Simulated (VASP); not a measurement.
# B3Pd (Cmmm) in VASP: single point with PBE

Aim: the single point of B3Pd with PBE.

Everything below comes from runs of VASP 6.6.1. Logs are shortened: lines on timing, memory, paths and dates and some standing lists are left out, and cuts for length are marked.

### Step 1. The cell of the first run

Symmetry: Cmmm, No. 65, orthorhombic system. Conventional cell: a = 3.142 Å, b = 7.790 Å, c = 7.224 Å, α = 90.00°, β = 90.00°, γ = 90.00°. Within 2.4 Å of B (site symmetry m) lie 3 B at 1.65 to 1.93 Å and 3 Pd at 2.26 to 2.37 Å. B (site symmetry 2mm) has 2 B at 1.57 to 1.58 Å within 2.1 Å. Within 3.0 Å of Pd (site symmetry mm2) lie 8 B at 2.26 to 2.37 Å and 1 Pd at 2.95 Å.

The cell was generated, and may not be a known phase.

### Step 2. Single point, PBE

The input, INCAR:

```
PREC     = Accurate       # precision mode
ENCUT    = 500            # plane-wave cutoff, eV
EDIFF    = 1E-6           # SCF threshold, eV
ISMEAR   = 0              # smearing method
SIGMA    = 0.2            # smearing width, eV
LREAL    = F              # projectors in reciprocal space
LASPH    = T              # aspherical terms in the spheres
NELM     = 120            # most SCF steps
ALGO     = Normal         # electronic algorithm
ISIF     = 2              # what is computed and relaxed
LWAVE    = F              # write WAVECAR
LCHARG   = T              # write CHGCAR
GGA      = PE             # functional
LELF     = T              # ELF
LVHAR    = T            
NBANDS   = 29             # bands
GGA_COMPAT= F
```

The input, KPOINTS:

```
Automatic mesh
0
Gamma
  4 4 3
```

The input, POSCAR:

```
B3Pd
1.0
    1.5711160869     -3.8947944340      0.0000000000
    1.5711160869      3.8947944340      0.0000000000
    0.0000000000      0.0000000000      7.2240904432
B Pd
6 2
Direct
    0.7824073714      0.2175926286      0.8665103439
    0.2175926286      0.7824073714      0.8665103439
    0.7824073714      0.2175926286      0.1334896561
    0.2175926286      0.7824073714      0.1334896561
    0.2508415536      0.2508415536      0.5000000000
    0.7491584464      0.7491584464      0.5000000000
    0.5000000000      0.5000000000      0.2041546413
    0.5000000000      0.5000000000      0.7958453587
```

Potentials or basis: VASP PAW PBE potentials, release 64 (B, Pd).

Launch:

```
$ cat potpaw_PBE.64/B/POTCAR potpaw_PBE.64/Pd/POTCAR > POTCAR
$ mpirun -np 1 vasp_std > vasp.out
```

OUTCAR:

```text
PREC = Accurate
   ENCUT = 500
   EDIFF = 1E-6
   ISMEAR = 0
   LREAL = F
   LASPH = T
   NELM = 120
   ISIF = 2
   GGA = PE

 ion  position               nearest neighbor table
   1  0.782  0.218  0.867-   2 1.65   2 1.65   3 1.93   8 2.26   8 2.37   8 2.37
   2  0.218  0.782  0.867-   1 1.65   1 1.65   4 1.93   8 2.26   8 2.37   8 2.37
   3  0.782  0.218  0.133-   4 1.65   4 1.65   1 1.93   7 2.26   7 2.37   7 2.37
   4  0.218  0.782  0.133-   3 1.65   3 1.65   2 1.93   7 2.26   7 2.37   7 2.37
   5  0.251  0.251  0.500-   6 1.57   6 1.58   8 2.28   7 2.28
   6  0.749  0.749  0.500-   5 1.57   5 1.58   7 2.28   8 2.28
   7  0.500  0.500  0.204-   3 2.26   4 2.26   5 2.28   6 2.28   4 2.37   3 2.37   4 2.37   3 2.37
                             8 2.95
   8  0.500  0.500  0.796-   1 2.26   2 2.26   5 2.28   6 2.28   2 2.37   1 2.37   2 2.37   1 2.37
                             7 2.95

  LATTYP: Found a base centered orthorhombic cell.
 ALAT       =     3.1422321738
 B/A-ratio  =     2.4789985072
 C/A-ratio  =     2.2990314030

  Lattice vectors:

 A1 = (   1.5711160869,  -3.8947944340,   0.0000000000)
 A2 = (   1.5711160869,   3.8947944340,   0.0000000000)
 A3 = (   0.0000000000,   0.0000000000,   7.2240904432)

Analysis of symmetry for initial positions (statically):
=====================================================================
 Subroutine PRICEL returns:
 Original cell was already a primitive cell.

 Routine SETGRP: Setting up the symmetry group for a
 base centered orthorhombic supercell.

 Subroutine GETGRP returns: Found  8 space group operations
 (whereof  8 operations were pure point group operations)
 out of a pool of  8 trial point group operations.

The static configuration has the point symmetry D_2h.

Analysis of symmetry for dynamics (positions and initial velocities):
=====================================================================
 Subroutine PRICEL returns:
 Original cell was already a primitive cell.

 Routine SETGRP: Setting up the symmetry group for a
 base centered orthorhombic supercell.

 Subroutine GETGRP returns: Found  8 space group operations
 (whereof  8 operations were pure point group operations)
 out of a pool of  8 trial point group operations.

The dynamic configuration has the point symmetry D_2h.

 Subroutine INISYM returns: Found  8 space group operations
 (whereof  8 operations are pure point group operations),
 and found     1 'primitive' translations

----------------------------------------------------------------------------------------

                                     Primitive cell

  volume of cell :      88.4109

  direct lattice vectors                    reciprocal lattice vectors
     1.571116087 -3.894794434  0.000000000     0.318245102 -0.128376480  0.000000000
     1.571116087  3.894794434  0.000000000     0.318245102  0.128376480  0.000000000
     0.000000000  0.000000000  7.224090443     0.000000000  0.000000000  0.138425731

  length of vectors
     4.199741592  4.199741592  7.224090443     0.343162448  0.343162448  0.138425731

  position of ions in fractional coordinates (direct lattice)
     0.782407371  0.217592629  0.866510344
     0.217592629  0.782407371  0.866510344
     0.782407371  0.217592629  0.133489656
     0.217592629  0.782407371  0.133489656
     0.250841554  0.250841554  0.500000000
     0.749158446  0.749158446  0.500000000
     0.500000000  0.500000000  0.204154641
     0.500000000  0.500000000  0.795845359

  ion indices of the primitive-cell ions
   primitive index   ion index
                 1           1
                 2           2
                 3           3
                 4           4
                 5           5
                 6           6
                 7           7
                 8           8

----------------------------------------------------------------------------------------

 KPOINTS: Automatic mesh

Automatic generation of k-mesh.
 Grid dimensions read from file:
 generate k-points for:    4    4    3

 Generating k-lattice:

  Cartesian coordinates                     Fractional coordinates (reciprocal lattice)
     0.079561276 -0.032094120  0.000000000     0.250000000  0.000000000  0.000000000
     0.079561276  0.032094120  0.000000000     0.000000000  0.250000000  0.000000000
     0.000000000  0.000000000  0.046141910     0.000000000  0.000000000  0.333333333

  Length of vectors
     0.085790612  0.085790612  0.046141910

  Shift w.r.t. Gamma in fractional coordinates (k-lattice)
     0.000000000  0.000000000  0.000000000

 Subroutine IBZKPT returns following result:
 ===========================================

 Found     14 irreducible k-points:

 Following reciprocal coordinates:
            Coordinates               Weight
  0.000000  0.000000  0.000000      1.000000
  0.250000  0.000000  0.000000      4.000000
  0.500000  0.000000  0.000000      2.000000
  0.250000  0.250000  0.000000      2.000000
  0.500000  0.250000  0.000000      4.000000
 -0.250000  0.250000  0.000000      2.000000
  0.500000  0.500000  0.000000      1.000000
  0.000000  0.000000  0.333333      2.000000
  0.250000  0.000000  0.333333      8.000000
  0.500000  0.000000  0.333333      4.000000
  0.250000  0.250000  0.333333      4.000000
  0.500000  0.250000  0.333333      8.000000
 -0.250000  0.250000  0.333333      4.000000
  0.500000  0.500000  0.333333      2.000000
   k-points           NKPTS =     14   k-points in BZ     NKDIM =     14   number of bands    NBANDS=     29
   number of dos      NEDOS =    301   number of ions     NIONS =      8
   total plane-waves  NPLWV =  55296
   dimension x,y,z NGX =    32 NGY =   32 NGZ =   54
   dimension x,y,z NGXF=    64 NGYF=   64 NGZF=  108
   ions per type =               6   2
   NGX,Y,Z   is equivalent  to a cutoff of  12.67, 12.67, 12.43 a.u.
   NGXF,Y,Z  is equivalent  to a cutoff of  25.33, 25.33, 24.85 a.u.
 SYSTEM =  unknown system
   PREC   = accura    normal or accurate (medium, high low for compatibility)
   ISTART =      0    job   : 0-new  1-cont  2-samecut
   ICHARG =      2    charge: 1-file 2-atom 10-const
   ISPIN  =      1    spin polarized calculation?
   LNONCOLLINEAR =      F non collinear calculations
   LSORBIT =      F    spin-orbit coupling
   LASPH  =      T    aspherical Exc in radial PAW
   ENCUT  =  500.0 eV  36.75 Ry    6.06 a.u.   7.66  7.66 13.17*2*pi/ulx,y,z
   NELM   =    120;   NELMIN=  2; NELMDL= -5     # of ELM steps
   EDIFF  = 0.1E-05   stopping-criterion for ELM
   LREAL  =      F    real-space projection
[... 7 lines left out ...]
   TEBEG  =    0.0;   TEEND  =   0.0 temperature during run
   PSTRESS=    0.0 pullay stress
   NELECT =      38.0000    total number of electrons
   NUPDOWN=      -1.0000    fix difference up-down
   EMIN   =  10.00;   EMAX   =-10.00  energy-range for DOS
   EFERMI =   0.00;   METHOD = LEGACY
   ISMEAR =     0;   SIGMA  =   0.20  broadening in eV -4-tet -1-fermi 0-gaus
   EFERMI_NEDOS =   21; number of points for ismear=-14 and -15
   IALGO  =     38    algorithm
   IMIX   =      4    mixing-type and parameters
     AMIX     =   0.40;   BMIX     =  1.00
     AMIX_MAG =   1.60;   BMIX_MAG =  1.00
  volume/ion in A,a.u.               =      11.05        74.58
  Fermi-wavevector in a.u.,A,eV,Ry     =   1.235475  2.334710 20.767919  1.526399
  Thomas-Fermi vector in A             =   2.370123
   LORBIT       =      0    0 simple, 1 ext, 2 COOP (PROOUT), +10 PAW based schemes
   GGA     = PE    functional components
   LHFCALC =     F    Hartree Fock is set to
   AEXX    =    0.0000 exact exchange contribution
   IVDW    =     0    specifies the selected vdW correction
   LEPSILON=     F    determine dielectric tensor
   LRPA    =     F    only Hartree local field effects (RPA)
 non-spin polarized calculation
 Gauss-broadening in eV      SIGMA  =   0.20
  energy-cutoff  :      500.00
  volume of cell :       88.41
 maximum number of plane-waves:      2264
 NGX is ok and might be reduce to    32

 number of electron      37.9999995 magnetization

 Free energy of the ion-electron system (eV)
  ---------------------------------------------------
  ext. energy  EPLUGINS =         0.00000000
  ---------------------------------------------------
  free energy    TOTEN  =       -47.14600523 eV

  energy without entropy =      -47.08572884  energy(sigma->0) =      -47.11586704

 E-fermi :   5.5200     XC(G=0): -11.1185

 val. band max:        5.5082333120   @ k =   0.5000   0.0000   0.3333
 cond. band min:       5.9316394844   @ k =   0.5000   0.0000   0.3333
 fundamental gap:      0.4234061724
 Fermi energy:         5.5199768765

 k-point     1 :       0.0000    0.0000    0.0000
  band No.  band energies     occupation
      1      -7.2645      2.00000
      2      -4.3841      2.00000
      3      -3.9089      2.00000
      4      -0.1613      2.00000
      5      -0.0146      2.00000
      6       0.3978      2.00000
[... 21 lines left out ...]
     28      12.4911      0.00000
     29      12.7818      0.00000

 k-point     2 :       0.2500    0.0000    0.0000
  band No.  band energies     occupation
      1      -6.4803      2.00000
      2      -3.8123      2.00000
      3      -3.1276      2.00000
      4      -1.6576      2.00000
      5      -0.3048      2.00000
      6       0.3069      2.00000
[... 21 lines left out ...]
     28      12.5999      0.00000
     29      13.7288      0.00000

 k-point     3 :       0.5000    0.0000    0.0000
  band No.  band energies     occupation
      1      -4.5545      2.00000
      2      -4.1863      2.00000
      3      -2.5397      2.00000
      4      -1.8768      2.00000
      5      -1.8214      2.00000
      6      -0.4615      2.00000
[... 318 lines left out ...]
      5       0.2568      2.00000
      6       0.3940      2.00000
[... 21 lines left out ...]
     28      13.9567      0.00000
     29      14.3274      0.00000

 k-point    14 :       0.5000    0.5000    0.3333
  band No.  band energies     occupation
      1      -6.5712      2.00000
      2      -4.1748      2.00000
      3      -2.5170      2.00000
      4      -1.5661      2.00000
      5       0.1196      2.00000
      6       0.5516      2.00000
[... 21 lines left out ...]
     28      14.1059      0.00000
     29      14.7479      0.00000

------------------------ aborting loop because EDIFF is reached ----------------------------------------

  FORCE on cell =-STRESS in cart. coord.  units (eV):
  Direction    XX          YY          ZZ          XY          YZ          ZX
  --------------------------------------------------------------------------------------
  -------------------------------------------------------------------------------------
  Total       -0.0117601      0.3553423      0.3723824      0.0000000      0.0000000      0.0000000
  in kB       -0.2131156      6.4394914      6.7482893      0.0000000      0.0000000      0.0000000
  external PRESSURE =       4.3248884 kB  Pullay stress =       0.0000000 kB

 VOLUME and BASIS-vectors are now :
 -----------------------------------------------------------------------------
  energy-cutoff  :      500.00
  volume of cell :       88.41
      direct lattice vectors                 reciprocal lattice vectors
     1.571116087 -3.894794434  0.000000000     0.318245102 -0.128376480  0.000000000
     1.571116087  3.894794434  0.000000000     0.318245102  0.128376480  0.000000000
     0.000000000  0.000000000  7.224090443     0.000000000  0.000000000  0.138425731

 POSITION                                       TOTAL-FORCE (eV/Angst)
 -----------------------------------------------------------------------------------
      1.57112     -2.19984      6.25975         0.000000     -0.001437     -0.020307
      1.57112      2.19984      6.25975         0.000000      0.001437     -0.020307
      1.57112     -2.19984      0.96434         0.000000     -0.001437      0.020307
      1.57112      2.19984      0.96434         0.000000      0.001437      0.020307
      0.78820      0.00000      3.61205        -0.013643      0.000000      0.000000
      2.35403      0.00000      3.61205         0.013643      0.000000      0.000000
      1.57112      0.00000      1.47483         0.000000      0.000000      0.020746
      1.57112      0.00000      5.74926         0.000000      0.000000     -0.020746
 -----------------------------------------------------------------------------------
    total drift:                               -0.000000     -0.000000      0.000000

  FREE ENERGIE OF THE ION-ELECTRON SYSTEM (eV)
  ---------------------------------------------------
  free  energy   TOTEN  =       -47.1460052290 eV

  energy  without entropy=      -47.0857288447  energy(sigma->0) =      -47.11586704
```

Wall time 78 s (1 thread of Intel Xeon 8259CL, shared host); peak memory 0.23 GiB.

What came out:

```
Free energy            : -47.1460 eV
Pressure               : 0.4 GPa
Largest force          : 0.021 eV/Å
Band gap on the k mesh : zero (bands 19 and 20 overlap by 1.61 eV)
```

Forces in eV/Å, atoms in the order of the input:
```
B    0.000 -0.001 -0.020
B    0.000  0.001 -0.020
B    0.000 -0.001  0.020
B    0.000  0.001  0.020
B   -0.014  0.000  0.000
B    0.014  0.000  0.000
Pd   0.000  0.000  0.021
Pd   0.000  0.000 -0.021
```

Caveat: the k points lie up to 0.54 Å⁻¹ apart, too coarse for converged energies and pressures of a metal.

The gap in the log of VASP goes by the Fermi energy; the results here count the filled bands.